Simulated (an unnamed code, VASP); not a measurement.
# SnO2 in VASP and in the unnamed code

```
Sn O
1.0
     2.97989    1.72044    4.16132
    -2.97989    1.72044    4.16132
     0.00000   -3.44088    4.16132
Sn O
4 8
Direct
  0.86454 0.86454 0.86454
  0.36487 0.36487 0.86488
  0.36487 0.86488 0.36487
  0.86488 0.36487 0.36487
  0.11991 0.61961 0.61961
  0.61961 0.11991 0.61961
  0.61961 0.61961 0.11991
  0.60994 0.60994 0.60994
  0.11985 0.11985 0.11985
  0.10969 0.10969 0.61000
  0.10969 0.61000 0.10969
  0.61000 0.10969 0.10969
```

Alike in both runs: task single point; functional LDA; k mesh 6 × 6 × 6; occupations gaussian, width 0.05 eV; no spin polarisation.

|  | VASP | unnamed code |
| --- | --- | --- |
| version | VASP 6.6.1 | unnamed code |
| potentials or method | VASP PAW LDA potentials, release 64 (Sn_d, O) | scalar-relativistic, plane waves, PAW |
| plane-wave cutoff (eV) | 520 | 520 |
| valence electrons in the cell | 104 | 104 |

The unnamed code gave:

| Quantity | Value |
| --- | --- |
| gap on the k mesh at the Fermi level (eV) | 3.29 |
| least direct gap on the mesh (eV) | 3.29 |
| rms of the force components (eV/Å) | 0.846 |

Task: Estimate VASP's values.

Result: gap on the k mesh at the Fermi level (eV): 3.30; least direct gap on the mesh (eV): 3.30; rms of the force components (eV/Å): 0.923.

The unnamed code warns that its potentials were made for another functional, while VASP's fit it. LDA's correlation is that of Perdew and Zunger in VASP and of Perdew and Wang (1992) in the unnamed code. Atom by atom the forces differ by 0.077 eV/Å (rms over components).

Cost of the runs:

- unnamed code: 27 s of wall time on 2 threads of an Arm Neoverse N1, started by `dft run input.yaml --threads 2 --pin off --max-ram 4096MiB --backend cpu --events-out ev --progress --plain --runs-dir out`.

Each time is that of a single run on a shared host, so it is rough. A time includes anything else that the run computed. The unnamed code was a development build.
